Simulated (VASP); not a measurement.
# WC (P-6m2) in VASP: single point with LDA

Aim: the single point of WC with LDA.

Everything below comes from runs of VASP 6.6.1. Logs are shortened: lines on timing, memory, paths and dates and some standing lists are left out, and cuts for length are marked.

## (1) The cell of the first run

Symmetry: P-6m2, No. 187, hexagonal system. The conventional cell has a = 2.885 Å, b = 2.885 Å, c = 2.812 Å, α = 90.00°, β = 90.00°, γ = 120.00°. W (site symmetry -6m2) has 6 C at 2.18 Å and 8 W at 2.81 to 2.88 Å within 2.9 Å. C (site symmetry -6m2) has 6 W at 2.18 Å and 8 C at 2.81 to 2.88 Å within 2.9 Å.

## (2) Single point, LDA

File INCAR:

```
SYSTEM = WC
PREC     = Accurate       ! precision mode
ENCUT    = 1300           ! plane-wave cutoff, eV
EDIFF    = 1E-6           ! SCF threshold, eV
ISMEAR   = -1             ! smearing method
SIGMA    = 0.15           ! smearing width, eV
LREAL    = .FALSE.        ! projectors in reciprocal space
LASPH    = .TRUE.         ! aspherical terms in the spheres
NELM     = 120            ! most SCF steps
ALGO     = Normal         ! electronic algorithm
ISIF     = 2              ! what is computed and relaxed
LWAVE    = .FALSE.        ! write WAVECAR
LCHARG   = .TRUE.         ! write CHGCAR
LELF     = .TRUE.         ! ELF
LVHAR    = .TRUE.       
NBANDS   = 16             ! bands
GGA_COMPAT= .FALSE.
```

File KPOINTS:

```
regular mesh
0
G
  16 16 12
  0 0 0
```

File POSCAR:

```
WC
1.0
    2.8849425407      0.0000000000      0.0000000000
   -1.4424712704      2.4984335287      0.0000000000
    0.0000000000      0.0000000000      2.8116247138
W C
1 1
Direct
    0.0000000000      0.0000000000      0.0000000000
    0.6666666667      0.3333333333      0.5000000000
```

Potentials or basis: VASP PAW LDA potentials, release 64 (W_sv, C_h).

On the command line:

```
cat potpaw_LDA.64/W_sv/POTCAR potpaw_LDA.64/C_h/POTCAR > POTCAR
mpirun -np 1 vasp_std > vasp.out
```

OUTCAR:

```text
SYSTEM = WC
   PREC = Accurate
   ENCUT = 1300
   EDIFF = 1E-6
   ISMEAR = -1
   LREAL = .FALSE.
   LASPH = .TRUE.
   NELM = 120
   ISIF = 2

 ion  position               nearest neighbor table
   1  0.000  0.000  0.000-   2 2.18   2 2.18   2 2.18   2 2.18   2 2.18   2 2.18
   2  0.667  0.333  0.500-   1 2.18   1 2.18   1 2.18   1 2.18   1 2.18   1 2.18

  LATTYP: Found a hexagonal cell.
 ALAT       =     2.8849425407
 C/A-ratio  =     0.9745860356

  Lattice vectors:

 A1 = (   2.8849425407,   0.0000000000,   0.0000000000)
 A2 = (  -1.4424712704,   2.4984335287,   0.0000000000)
 A3 = (   0.0000000000,   0.0000000000,   2.8116247138)

Analysis of symmetry for initial positions (statically):
=====================================================================
 Subroutine PRICEL returns:
 Original cell was already a primitive cell.

 Routine SETGRP: Setting up the symmetry group for a
 hexagonal supercell.

 Subroutine GETGRP returns: Found 12 space group operations
 (whereof 12 operations were pure point group operations)
 out of a pool of 24 trial point group operations.

The static configuration has the point symmetry D_3h.

Analysis of symmetry for dynamics (positions and initial velocities):
=====================================================================
 Subroutine PRICEL returns:
 Original cell was already a primitive cell.

 Routine SETGRP: Setting up the symmetry group for a
 hexagonal supercell.

 Subroutine GETGRP returns: Found 12 space group operations
 (whereof 12 operations were pure point group operations)
 out of a pool of 24 trial point group operations.

The dynamic configuration has the point symmetry D_3h.

 Subroutine INISYM returns: Found 12 space group operations
 (whereof 12 operations are pure point group operations),
 and found     1 'primitive' translations

----------------------------------------------------------------------------------------

                                     Primitive cell

  volume of cell :      20.2657

  direct lattice vectors                    reciprocal lattice vectors
     2.884942541  0.000000000  0.000000000     0.346627354  0.200125396  0.000000000
    -1.442471270  2.498433529  0.000000000     0.000000000  0.400250793  0.000000000
     0.000000000  0.000000000  2.811624714     0.000000000  0.000000000  0.355666243

  length of vectors
     2.884942541  2.884942541  2.811624714     0.400250793  0.400250793  0.355666243

  position of ions in fractional coordinates (direct lattice)
     0.000000000  0.000000000  0.000000000
     0.666666667  0.333333333  0.500000000

  ion indices of the primitive-cell ions
   primitive index   ion index
                 1           1
                 2           2

----------------------------------------------------------------------------------------

 KPOINTS: regular mesh

Automatic generation of k-mesh.
 Grid dimensions read from file:
 generate k-points for:   16   16   12

 Generating k-lattice:

  Cartesian coordinates                     Fractional coordinates (reciprocal lattice)
     0.021664210  0.012507837  0.000000000     0.062500000  0.000000000  0.000000000
     0.000000000  0.025015675  0.000000000     0.000000000  0.062500000  0.000000000
     0.000000000  0.000000000  0.029638854     0.000000000  0.000000000  0.083333333

  Length of vectors
     0.025015675  0.025015675  0.029638854

  Shift w.r.t. Gamma in fractional coordinates (k-lattice)
     0.000000000  0.000000000  0.000000000

 Subroutine IBZKPT returns following result:
 ===========================================

 Found    210 irreducible k-points:

 Following reciprocal coordinates:
            Coordinates               Weight
  0.000000  0.000000  0.000000      1.000000
  0.062500  0.000000  0.000000      6.000000
  0.125000  0.000000  0.000000      6.000000
  0.187500  0.000000  0.000000      6.000000
  0.250000  0.000000  0.000000      6.000000
  0.312500  0.000000  0.000000      6.000000
[... 16 lines left out ...]
  0.187500  0.187500  0.000000      6.000000
  0.250000  0.187500  0.000000     12.000000
 [... further k-points ...]
   k-points           NKPTS =    210   k-points in BZ     NKDIM =    210   number of bands    NBANDS=     16
   number of dos      NEDOS =    301   number of ions     NIONS =      2
   total plane-waves  NPLWV =  46656
   dimension x,y,z NGX =    36 NGY =   36 NGZ =   36
   dimension x,y,z NGXF=    72 NGYF=   72 NGZF=   72
   ions per type =               1   1
   NGX,Y,Z   is equivalent  to a cutoff of  20.75, 20.75, 21.29 a.u.
   NGXF,Y,Z  is equivalent  to a cutoff of  41.49, 41.49, 42.57 a.u.
 SYSTEM =  WC
   PREC   = accura    normal or accurate (medium, high low for compatibility)
   ISTART =      0    job   : 0-new  1-cont  2-samecut
   ICHARG =      2    charge: 1-file 2-atom 10-const
   ISPIN  =      1    spin polarized calculation?
   LNONCOLLINEAR =      F non collinear calculations
   LSORBIT =      F    spin-orbit coupling
   LASPH  =      T    aspherical Exc in radial PAW
   ENCUT  = 1300.0 eV  95.55 Ry    9.77 a.u.   8.48  8.48  8.27*2*pi/ulx,y,z
   NELM   =    120;   NELMIN=  2; NELMDL= -5     # of ELM steps
   EDIFF  = 0.1E-05   stopping-criterion for ELM
   LREAL  =      F    real-space projection
   EDIFFG = 0.1E-04   stopping-criterion for IOM
   NSW    =      0    number of steps for IOM
   IBRION =     -1    ionic relax: 0-MD 1-quasi-New 2-CG
   NFREE  =      0    steps in history (QN), initial steepest desc. (CG)
   ISIF   =      2    stress and relaxation
   ISYM   =      2    0-nonsym 1-usesym 2-fastsym
   POTIM  = 0.5000    time-step for ionic-motion
   TEBEG  =    0.0;   TEEND  =   0.0 temperature during run
   PSTRESS=    0.0 pullay stress
   NELECT =      18.0000    total number of electrons
   NUPDOWN=      -1.0000    fix difference up-down
   EMIN   =  10.00;   EMAX   =-10.00  energy-range for DOS
   EFERMI =   0.00;   METHOD = LEGACY
   ISMEAR =    -1;   SIGMA  =   0.15  broadening in eV -4-tet -1-fermi 0-gaus
   EFERMI_NEDOS =   21; number of points for ismear=-14 and -15
   IALGO  =     38    algorithm
   IMIX   =      4    mixing-type and parameters
     AMIX     =   0.40;   BMIX     =  1.00
     AMIX_MAG =   1.60;   BMIX_MAG =  1.00
  volume/ion in A,a.u.               =      10.13        68.38
  Fermi-wavevector in a.u.,A,eV,Ry     =   1.573662  2.973791 33.693648  2.476413
  Thomas-Fermi vector in A             =   2.674913
   LORBIT       =      0    0 simple, 1 ext, 2 COOP (PROOUT), +10 PAW based schemes
   GGA     = CA    functional components
   LHFCALC =     F    Hartree Fock is set to
   AEXX    =    0.0000 exact exchange contribution
   IVDW    =     0    specifies the selected vdW correction
   LEPSILON=     F    determine dielectric tensor
   LRPA    =     F    only Hartree local field effects (RPA)
 non-spin polarized calculation
  energy-cutoff  :     1300.00
  volume of cell :       20.27
 maximum number of plane-waves:      2212
 NGX is ok and might be reduce to    36

 number of electron      18.0000000 magnetization

 Free energy of the ion-electron system (eV)
  ---------------------------------------------------
  ext. energy  EPLUGINS =         0.00000000
  ---------------------------------------------------
  free energy    TOTEN  =       -24.71860134 eV

  energy without entropy =      -24.69527725  energy(sigma->0) =      -24.70693929

 E-fermi :  11.6971     XC(G=0): -14.1506

 val. band max:       11.6901437022   @ k =   0.4375   0.0625   0.4167
 cond. band min:      11.7091796638   @ k =   0.1250   0.0000   0.3333
 fundamental gap:      0.0190359616
 Fermi energy:        11.6971126763

 k-point     1 :       0.0000    0.0000    0.0000
  band No.  band energies     occupation
      1     -61.8339      2.00000
      2     -26.0763      2.00000
      3     -25.9647      2.00000
      4     -25.9647      2.00000
      5      -2.8081      2.00000
      6       7.1955      2.00000
[... 8 lines left out ...]
     15      26.3031      0.00000
     16      28.6325      0.00000

 k-point     2 :       0.0625    0.0000    0.0000
  band No.  band energies     occupation
      1     -61.8313      2.00000
      2     -26.0716      2.00000
      3     -26.0010      2.00000
      4     -25.9728      2.00000
      5      -2.7009      2.00000
      6       7.2326      2.00000
[... 8 lines left out ...]
     15      26.0423      0.00000
     16      28.8537      0.00000

 k-point     3 :       0.1250    0.0000    0.0000
  band No.  band energies     occupation
      1     -61.8241      2.00000
      2     -26.1035      2.00000
      3     -26.0583      2.00000
      4     -25.9960      2.00000
      5      -2.3901      2.00000
      6       7.1476      2.00000
[... 8 lines left out ...]
     15      25.6626      0.00000
     16      29.4850      0.00000

 k-point     4 :       0.1875    0.0000    0.0000
  band No.  band energies     occupation
      1     -61.8133      2.00000
      2     -26.2542      2.00000
      3     -26.0383      2.00000
      4     -26.0306      2.00000
      5      -1.9079      2.00000
      6       6.6479      2.00000
[... 8 lines left out ...]
     15      25.5360      0.00000
     16      30.4364      0.00000
[... 324 lines left out ...]
 k-point    22 :       0.4375    0.1250    0.0000
  band No.  band energies     occupation
      1     -61.7645      2.00000
      2     -26.8209      2.00000
      3     -26.2612      2.00000
      4     -25.9477      2.00000
      5       0.8596      2.00000
      6       4.6683      2.00000
[... 8 lines left out ...]
     15      25.5282      0.00000
     16      29.6521      0.00000

 k-point    23 :       0.1875    0.1875    0.0000
  band No.  band energies     occupation
      1     -61.7846      2.00000
      2     -26.5713      2.00000
      3     -26.1895      2.00000
      4     -25.9852      2.00000
      5      -0.4489      2.00000
      6       5.4766      2.00000
[... 8 lines left out ...]
     15      26.7078      0.00000
     16      29.1384      0.00000

 k-point    24 :       0.2500    0.1875    0.0000
  band No.  band energies     occupation
      1     -61.7746      2.00000
      2     -26.6643      2.00000
      3     -26.2607      2.00000
      4     -25.9665      2.00000
      5       0.1742      2.00000
      6       5.1408      2.00000
[... 8 lines left out ...]
     15      27.3841      0.00000
     16      28.3927      0.00000

 [... further k-points ...]

------------------------ aborting loop because EDIFF is reached ----------------------------------------

  FORCE on cell =-STRESS in cart. coord.  units (eV):
  Direction    XX          YY          ZZ          XY          YZ          ZX
  --------------------------------------------------------------------------------------
  -------------------------------------------------------------------------------------
  Total        0.2954975      0.2954975      0.3497443     -0.0000000      0.0000000     -0.0000000
  in kB       23.3615761     23.3615761     27.6502440     -0.0000000      0.0000000     -0.0000000
  external PRESSURE =      24.7911321 kB  Pullay stress =       0.0000000 kB

 VOLUME and BASIS-vectors are now :
 -----------------------------------------------------------------------------
  energy-cutoff  :     1300.00
  volume of cell :       20.27
      direct lattice vectors                 reciprocal lattice vectors
     2.884942541  0.000000000  0.000000000     0.346627354  0.200125396  0.000000000
    -1.442471270  2.498433529  0.000000000     0.000000000  0.400250793  0.000000000
     0.000000000  0.000000000  2.811624714     0.000000000  0.000000000  0.355666243

 POSITION                                       TOTAL-FORCE (eV/Angst)
 -----------------------------------------------------------------------------------
      0.00000      0.00000      0.00000         0.000000      0.000000      0.000000
      1.44247      0.83281      1.40581        -0.000000     -0.000000      0.000000
 -----------------------------------------------------------------------------------
    total drift:                               -0.000000      0.000000      0.000000

  FREE ENERGIE OF THE ION-ELECTRON SYSTEM (eV)
  ---------------------------------------------------
  free  energy   TOTEN  =       -24.7186013368 eV

  energy  without entropy=      -24.6952772523  energy(sigma->0) =      -24.70693929
```

Wall time 88 s (1 thread of Intel Xeon 6975P-C (Granite Rapids), shared host); peak memory 0.39 GiB.

What came out:

| Item | Value |
| --- | --- |
| Free energy | -24.7186 eV |
| Pressure | 2.5 GPa |
| Band gap on the k mesh | zero (bands 9 and 10 overlap by 1.28 eV) |

Stress tensor (GPa, compression positive):
```
2.34 0.00 0.00
0.00 2.34 0.00
0.00 0.00 2.77
```

Caveat: spin-orbit coupling is left out, which moves the levels of the heavy elements.
